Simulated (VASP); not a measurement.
# Si4Mo (Pm-3m) in VASP: notebook

Runs on Si4Mo. Level: PBE. Tasks: single point, relaxation of cell and atoms.

Program: VASP 6.6.1. These are calculated values, not measurements. Logs are shortened: lines on timing, memory, paths and dates and some standing lists are left out, and cuts for length are marked.

### 1 The cell of the first run

It takes space group Pm-3m (No. 221, cubic). Conventional cell: a = 4.497 Å, b = 4.497 Å, c = 4.497 Å, α = 90.00°, β = 90.00°, γ = 90.00°. Within 3.0 Å of Si (site symmetry 4/mmm) lie 2 Si at 2.25 Å. Within 3.0 Å of Si (site symmetry m-3m) lie 6 Si at 2.25 Å. Mo (site symmetry m-3m) has 20 Si at 3.18 to 3.89 Å within 4.2 Å.

The cell was generated, and may not be a known phase.

### 2 Single point, PBE

Input file INCAR:

```
SYSTEM = Si4Mo
PREC = Accurate
ENCUT = 500
EDIFF = 1E-6
ISMEAR = 0
SIGMA = 0.2
LREAL = .FALSE.
LASPH = .TRUE.
NELM = 120
ALGO = Normal
ISIF = 2
LWAVE = .FALSE.
LCHARG = .FALSE.
GGA = PE
NBANDS = 23
GGA_COMPAT = .FALSE.
```

Input file KPOINTS:

```
Automatic mesh
0
G
  4 4 4
  0 0 0
```

Input file POSCAR:

```
Si4Mo
1.0
    4.4965160924      0.0000000000      0.0000000000
    0.0000000000      4.4965160924      0.0000000000
    0.0000000000      0.0000000000      4.4965160924
Si Mo
4 1
Direct
    0.0000000000      0.5000000000      0.5000000000
    0.5000000000      0.0000000000      0.5000000000
    0.5000000000      0.5000000000      0.0000000000
    0.5000000000      0.5000000000      0.5000000000
    0.0000000000      0.0000000000      0.0000000000
```

Potentials or basis: VASP PAW PBE potentials, release 64 (Si, Mo_sv).

Command:

```
> cat potpaw_PBE.64/Si/POTCAR potpaw_PBE.64/Mo_sv/POTCAR > POTCAR
> mpirun -np 1 vasp_std > vasp.out
```

OUTCAR:

```text
SYSTEM = Si4Mo
   PREC = Accurate
   ENCUT = 500
   EDIFF = 1E-6
   ISMEAR = 0
   LREAL = .FALSE.
   LASPH = .TRUE.
   NELM = 120
   ISIF = 2
   GGA = PE

 ion  position               nearest neighbor table
   1  0.000  0.500  0.500-   4 2.25   4 2.25   5 3.18   5 3.18   5 3.18   5 3.18
   2  0.500  0.000  0.500-   4 2.25   4 2.25   5 3.18   5 3.18   5 3.18   5 3.18
   3  0.500  0.500  0.000-   4 2.25   4 2.25   5 3.18   5 3.18   5 3.18   5 3.18
   4  0.500  0.500  0.500-   1 2.25   2 2.25   3 2.25   3 2.25   2 2.25   1 2.25
   5  0.000  0.000  0.000-   1 3.18   2 3.18   3 3.18   1 3.18   2 3.18   1 3.18   3 3.18   1 3.18
                             2 3.18   3 3.18   2 3.18   3 3.18

  LATTYP: Found a simple cubic cell.
 ALAT       =     4.4965160924

  Lattice vectors:

 A1 = (   4.4965160924,   0.0000000000,   0.0000000000)
 A2 = (   0.0000000000,   4.4965160924,   0.0000000000)
 A3 = (   0.0000000000,   0.0000000000,   4.4965160924)

Analysis of symmetry for initial positions (statically):
=====================================================================
 Subroutine PRICEL returns:
 Original cell was already a primitive cell.

 Routine SETGRP: Setting up the symmetry group for a
 simple cubic supercell.

 Subroutine GETGRP returns: Found 48 space group operations
 (whereof 48 operations were pure point group operations)
 out of a pool of 48 trial point group operations.

The static configuration has the point symmetry O_h .

Analysis of symmetry for dynamics (positions and initial velocities):
=====================================================================
 Subroutine PRICEL returns:
 Original cell was already a primitive cell.

 Routine SETGRP: Setting up the symmetry group for a
 simple cubic supercell.

 Subroutine GETGRP returns: Found 48 space group operations
 (whereof 48 operations were pure point group operations)
 out of a pool of 48 trial point group operations.

The dynamic configuration has the point symmetry O_h .

 Subroutine INISYM returns: Found 48 space group operations
 (whereof 48 operations are pure point group operations),
 and found     1 'primitive' translations

----------------------------------------------------------------------------------------

                                     Primitive cell

  volume of cell :      90.9135

[... 79 lines left out ...]
   EDIFF  = 0.1E-05   stopping-criterion for ELM
   LREAL  =      F    real-space projection
   EDIFFG = 0.1E-04   stopping-criterion for IOM
   NSW    =      0    number of steps for IOM
   IBRION =     -1    ionic relax: 0-MD 1-quasi-New 2-CG
   NFREE  =      0    steps in history (QN), initial steepest desc. (CG)
   ISIF   =      2    stress and relaxation
   ISYM   =      2    0-nonsym 1-usesym 2-fastsym
   POTIM  = 0.5000    time-step for ionic-motion
   TEBEG  =    0.0;   TEEND  =   0.0 temperature during run
   PSTRESS=    0.0 pullay stress
   NELECT =      30.0000    total number of electrons
   NUPDOWN=      -1.0000    fix difference up-down
   EMIN   =  10.00;   EMAX   =-10.00  energy-range for DOS
   EFERMI =   0.00;   METHOD = LEGACY
   ISMEAR =     0;   SIGMA  =   0.20  broadening in eV -4-tet -1-fermi 0-gaus
   EFERMI_NEDOS =   21; number of points for ismear=-14 and -15
   IALGO  =     38    algorithm
   IMIX   =      4    mixing-type and parameters
     AMIX     =   0.40;   BMIX     =  1.00
     AMIX_MAG =   1.60;   BMIX_MAG =  1.00
  volume/ion in A,a.u.               =      18.18       122.70
  Fermi-wavevector in a.u.,A,eV,Ry     =   1.131286  2.137821 17.412847  1.279808
  Thomas-Fermi vector in A             =   2.267985
   LORBIT       =      0    0 simple, 1 ext, 2 COOP (PROOUT), +10 PAW based schemes
   GGA     = PE    functional components
   LHFCALC =     F    Hartree Fock is set to
   AEXX    =    0.0000 exact exchange contribution
   IVDW    =     0    specifies the selected vdW correction
   LEPSILON=     F    determine dielectric tensor
   LRPA    =     F    only Hartree local field effects (RPA)
 non-spin polarized calculation
 Gauss-broadening in eV      SIGMA  =   0.20
  energy-cutoff  :      500.00
  volume of cell :       90.91
 maximum number of plane-waves:      2325
 NGX is ok and might be reduce to    36

 number of electron      30.0000004 magnetization

 Free energy of the ion-electron system (eV)
  ---------------------------------------------------
  ext. energy  EPLUGINS =         0.00000000
  ---------------------------------------------------
  free energy    TOTEN  =       -25.87326258 eV

  energy without entropy =      -25.69417578  energy(sigma->0) =      -25.78371918

 E-fermi :   7.5630     XC(G=0): -10.5888

 val. band max:        7.5159382032   @ k =   0.5000   0.2500   0.0000
 cond. band min:       7.5647861009   @ k =   0.0000   0.0000   0.0000
 fundamental gap:      0.0488478977
 Fermi energy:         7.5629629485

 k-point     1 :       0.0000    0.0000    0.0000
  band No.  band energies     occupation
      1     -53.4637      2.00000
      2     -27.5040      2.00000
      3     -27.5040      2.00000
      4     -27.5040      2.00000
      5      -5.2043      2.00000
      6       1.8328      2.00000
[... 249 lines left out ...]
     22      12.4018      0.00000
     23      12.6952      0.00000

------------------------ aborting loop because EDIFF is reached ----------------------------------------

  FORCE on cell =-STRESS in cart. coord.  units (eV):
  Direction    XX          YY          ZZ          XY          YZ          ZX
  --------------------------------------------------------------------------------------
  -------------------------------------------------------------------------------------
  Total        0.0212032      0.0212032      0.0212032     -0.0000000      0.0000000     -0.0000000
  in kB        0.3736661      0.3736661      0.3736661     -0.0000000      0.0000000     -0.0000000
  external PRESSURE =       0.3736661 kB  Pullay stress =       0.0000000 kB

 VOLUME and BASIS-vectors are now :
 -----------------------------------------------------------------------------
  energy-cutoff  :      500.00
  volume of cell :       90.91
      direct lattice vectors                 reciprocal lattice vectors
     4.496516092  0.000000000  0.000000000     0.222394400  0.000000000  0.000000000
     0.000000000  4.496516092  0.000000000     0.000000000  0.222394400  0.000000000
     0.000000000  0.000000000  4.496516092     0.000000000  0.000000000  0.222394400

 POSITION                                       TOTAL-FORCE (eV/Angst)
 -----------------------------------------------------------------------------------
      0.00000      2.24826      2.24826         0.000000      0.000000      0.000000
      2.24826      0.00000      2.24826         0.000000      0.000000      0.000000
      2.24826      2.24826      0.00000         0.000000      0.000000      0.000000
      2.24826      2.24826      2.24826         0.000000      0.000000      0.000000
      0.00000      0.00000      0.00000         0.000000      0.000000      0.000000
 -----------------------------------------------------------------------------------
    total drift:                                0.000000      0.000000      0.000000

  FREE ENERGIE OF THE ION-ELECTRON SYSTEM (eV)
  ---------------------------------------------------
  free  energy   TOTEN  =       -25.8732625833 eV

  energy  without entropy=      -25.6941757775  energy(sigma->0) =      -25.78371918
```

OSZICAR:

```text
N       E                     dE             d eps       ncg     rms          rms(c)
DAV:   1     0.121754677470E+03    0.12175E+03   -0.13408E+04   492   0.113E+03
DAV:   2    -0.246938595175E+02   -0.14645E+03   -0.14000E+03   567   0.252E+02
DAV:   3    -0.299672423124E+02   -0.52734E+01   -0.47600E+01   603   0.383E+01
DAV:   4    -0.300540701804E+02   -0.86828E-01   -0.86564E-01   555   0.499E+00
DAV:   5    -0.300554361965E+02   -0.13660E-02   -0.13650E-02   596   0.599E-01    0.136E+01
DAV:   6    -0.376676601350E+02   -0.76122E+01   -0.58081E+01   490   0.295E+01    0.298E+01
DAV:   7    -0.258542052306E+02    0.11813E+02   -0.39077E+01   507   0.296E+01    0.578E+00
DAV:   8    -0.258886721129E+02   -0.34467E-01   -0.12245E+00   525   0.513E+00    0.251E+00
DAV:   9    -0.258754441324E+02    0.13228E-01   -0.38503E-02   524   0.115E+00    0.124E+00
DAV:  10    -0.258738307022E+02    0.16134E-02   -0.29593E-03   555   0.297E-01    0.429E-01
DAV:  11    -0.258734532737E+02    0.37743E-03   -0.19397E-03   554   0.224E-01    0.184E-01
DAV:  12    -0.258732792736E+02    0.17400E-03   -0.52387E-04   557   0.132E-01    0.800E-02
DAV:  13    -0.258732632192E+02    0.16054E-04   -0.28497E-05   553   0.302E-02    0.321E-02
DAV:  14    -0.258732625833E+02    0.63592E-06   -0.46700E-06   531   0.123E-02
   1 F= -.25873263E+02 E0= -.25783719E+02  d E =-.179087E+00
```

Run time: 37 s. Hardware: 1 thread of Intel Xeon 8481C, shared host; peak memory 0.2 GiB.

Results:

```
Free energy            : -25.8733 eV
Pressure               : 0.0 GPa
Band gap on the k mesh : zero (bands 15 and 16 overlap by 0.79 eV)
```

Levels at points of the mesh, in eV from the Fermi level:
```
           k point  band 11  band 12  band 13  band 14  band 15  band 16  band 17  band 18
(0.00, 0.00, 0.00)    -3.13    -0.55    -0.55    -0.55     0.00     0.00     1.85     1.85
(0.50, 0.00, 0.00)    -2.26    -1.01    -1.01    -0.74    -0.46    -0.46    -0.34    -0.06
(0.50, 0.50, 0.00)    -2.20    -2.20     0.03     0.05     0.16     0.16     0.42     1.92
(0.50, 0.50, 0.50)    -3.78    -0.06     0.20     0.20     0.24     0.24     0.24     2.12
```

### 3 Relaxation of cell and atoms, PBE

This run uses another cell than the first one, of 15.43 Å³/atom.

Input file INCAR:

```
SYSTEM = Si4Mo
PREC = Accurate
ENCUT = 500
EDIFF = 1E-7
ISMEAR = 0
SIGMA = 0.2
LREAL = .False.
LASPH = .True.
NELM = 120
ALGO = Normal
ISIF = 3
LWAVE = .False.
LCHARG = .False.
GGA = PE
IBRION = 2
NSW = 36
EDIFFG = -0.08
GGA_COMPAT = .False.
NELMIN = 4
```

Input file KPOINTS:

```
regular mesh
0
Gamma
  4 4 4
  0 0 0
```

Input file POSCAR:

```
Si4Mo
1.0
    4.2566869200      0.0000000000      0.0000000000
    0.0000000000      4.2566869200      0.0000000000
    0.0000000000      0.0000000000      4.2566869200
Si Mo
4 1
Direct
    0.5000000000      0.0000000000      0.0000000000
    0.0000000000      0.5000000000      0.0000000000
    0.0000000000      0.0000000000      0.5000000000
    0.5000000000      0.5000000000      0.5000000000
    0.0000000000      0.0000000000      0.0000000000
```

Potentials or basis: VASP PAW PBE potentials, release 64 (Si, Mo_sv).

Command:

```
> cat potpaw_PBE.64/Si/POTCAR potpaw_PBE.64/Mo_sv/POTCAR > POTCAR
> mpirun -np 1 vasp_std > vasp.out
```

OUTCAR:

```text
SYSTEM = Si4Mo
   PREC = Accurate
   ENCUT = 500
   EDIFF = 1E-7
   ISMEAR = 0
   LREAL = .False.
   LASPH = .True.
   NELM = 120
   ISIF = 3
   GGA = PE
   IBRION = 2
   NSW = 36
   EDIFFG = -0.08
   NELMIN = 4

 ion  position               nearest neighbor table
   1  0.500  0.000  0.000-   5 2.13   5 2.13   4 3.01   2 3.01   3 3.01   4 3.01   2 3.01   4 3.01
                             4 3.01   2 3.01   3 3.01   3 3.01   3 3.01   2 3.01
   2  0.000  0.500  0.000-   5 2.13   5 2.13   4 3.01   1 3.01   3 3.01   4 3.01   1 3.01   3 3.01
                             3 3.01   3 3.01   1 3.01   4 3.01   4 3.01   1 3.01
   3  0.000  0.000  0.500-   5 2.13   5 2.13   4 3.01   1 3.01   1 3.01   2 3.01   2 3.01   2 3.01
                             4 3.01   2 3.01   1 3.01   4 3.01   1 3.01   4 3.01
   4  0.500  0.500  0.500-   1 3.01   2 3.01   3 3.01   1 3.01   2 3.01   1 3.01   3 3.01   1 3.01
                             2 3.01   3 3.01   2 3.01   3 3.01
   5  0.000  0.000  0.000-   1 2.13   2 2.13   3 2.13   3 2.13   2 2.13   1 2.13

  LATTYP: Found a simple cubic cell.
 ALAT       =     4.2566869200

  Lattice vectors:

 A1 = (   4.2566869200,   0.0000000000,   0.0000000000)
 A2 = (   0.0000000000,   4.2566869200,   0.0000000000)
 A3 = (   0.0000000000,   0.0000000000,   4.2566869200)

Analysis of symmetry for initial positions (statically):
=====================================================================
 Subroutine PRICEL returns:
 Original cell was already a primitive cell.

 Routine SETGRP: Setting up the symmetry group for a
 simple cubic supercell.

 Subroutine GETGRP returns: Found 48 space group operations
[... 133 lines left out ...]
   GGA     = PE    functional components
   LHFCALC =     F    Hartree Fock is set to
   AEXX    =    0.0000 exact exchange contribution
   IVDW    =     0    specifies the selected vdW correction
   LEPSILON=     F    determine dielectric tensor
   LRPA    =     F    only Hartree local field effects (RPA)
 conjugate gradient relaxation of ions
 non-spin polarized calculation
 Gauss-broadening in eV      SIGMA  =   0.20
  energy-cutoff  :      500.00
  volume of cell :       77.13
 maximum number of plane-waves:      1972
 NGX is ok and might be reduce to    32

--------------------------------------- Ionic step        1  -------------------------------------------

 number of electron      30.0000009 magnetization

 Free energy of the ion-electron system (eV)
  ---------------------------------------------------
  ext. energy  EPLUGINS =         0.00000000
  ---------------------------------------------------
  free energy    TOTEN  =       -24.89025917 eV

  energy without entropy =      -24.81935171  energy(sigma->0) =      -24.85480544

 E-fermi :   9.9824     XC(G=0): -11.2072

 val. band max:        9.8426708014   @ k =   0.5000   0.2500   0.0000
 cond. band min:      10.1191957993   @ k =   0.5000   0.5000   0.2500
 fundamental gap:      0.2765249979
 Fermi energy:         9.9824385536
[... 522 lines left out ...]
--------------------------------------- Ionic step        3  -------------------------------------------

 number of electron      29.9999990 magnetization

 Free energy of the ion-electron system (eV)
  ---------------------------------------------------
  ext. energy  EPLUGINS =         0.00000000
  ---------------------------------------------------
  free energy    TOTEN  =       -28.11607354 eV

  energy without entropy =      -28.03761280  energy(sigma->0) =      -28.07684317

 E-fermi :   6.0813     XC(G=0):  -9.8248

 val. band max:        5.9365266613   @ k =   0.5000   0.2500   0.0000
 cond. band min:       6.1215758500   @ k =   0.2500   0.0000   0.0000
 fundamental gap:      0.1850491887
 Fermi energy:         6.0812691111
[... 250 lines left out ...]
  FREE ENERGIE OF THE ION-ELECTRON SYSTEM (eV)
  ---------------------------------------------------
  free  energy   TOTEN  =       -28.1160735416 eV

  energy  without entropy=      -28.0376128039  energy(sigma->0) =      -28.07684317

 reached required accuracy - stopping structural energy minimisation
```

CONTCAR:

```text
Si4Mo
   1.00000000000000
     4.7483161532863631    0.0000000000000000   -0.0000000000000000
     0.0000000000000000    4.7483161532863631    0.0000000000000000
     0.0000000000000000    0.0000000000000000    4.7483161532863631
  Si              Mo
     4     1
Direct
     0.5000000000000000    0.0000000000000000    0.0000000000000000
     0.0000000000000000    0.5000000000000000    0.0000000000000000
     0.0000000000000000    0.0000000000000000    0.5000000000000000
     0.5000000000000000    0.5000000000000000    0.5000000000000000
     0.0000000000000000    0.0000000000000000    0.0000000000000000

  0.00000000E+00  0.00000000E+00  0.00000000E+00
  0.00000000E+00  0.00000000E+00  0.00000000E+00
  0.00000000E+00  0.00000000E+00  0.00000000E+00
  0.00000000E+00  0.00000000E+00  0.00000000E+00
  0.00000000E+00  0.00000000E+00  0.00000000E+00
```

Run time: 67 s. Hardware: 1 thread of Intel Xeon 8481C, shared host; peak memory 0.18 GiB.

What came out:

```yaml
Free_energy: -28.1161 eV
Relaxed_volume: 21.41 Å³/atom
Relaxed_cell: a = 4.748 Å, b = 4.748 Å, c = 4.748 Å, α = 90.00°, β = 90.00°, γ = 90.00°
Space_group_after_relaxing_to_0.1_Å: Pm-3m (No. 221)
Energy_gained_by_relaxing: 645.2 meV/atom
Ionic_steps: 3
Pressure_after_relaxing: -0.3 GPa
Band_gap_on_the_k_mesh: zero (bands 15 and 16 overlap by 1.78 eV)
```

The path:
```tsv
step	energy change (eV)	largest force (eV/Å)	pressure (GPa)	volume (Å³)
1	0.0000	0.0000	44.03	77.13
2	-1.9486	0.0000	-11.85	134.78
3	-3.2258	0.0000	-0.26	107.06
```

Final structure:
```yaml
crystal:
  lattice:
    - [4.74832, 0.00000, 0.00000]
    - [0.00000, 4.74832, 0.00000]
    - [0.00000, 0.00000, 4.74832]
  atoms:
    - { symbol: Si, position: [0.50000, 0.00000, 0.00000] }
    - { symbol: Si, position: [0.00000, 0.50000, 0.00000] }
    - { symbol: Si, position: [0.00000, 0.00000, 0.50000] }
    - { symbol: Si, position: [0.50000, 0.50000, 0.50000] }
    - { symbol: Mo, position: [0.00000, 0.00000, 0.00000] }
```

Caveat: the k points lie up to 0.33 Å⁻¹ apart in the final cell, too coarse for converged energies and pressures of a metal; the volume moved by over 15 % at a fixed basis, so the end points are rough.

The gap in the log of VASP goes by the Fermi energy; the results here count the filled bands.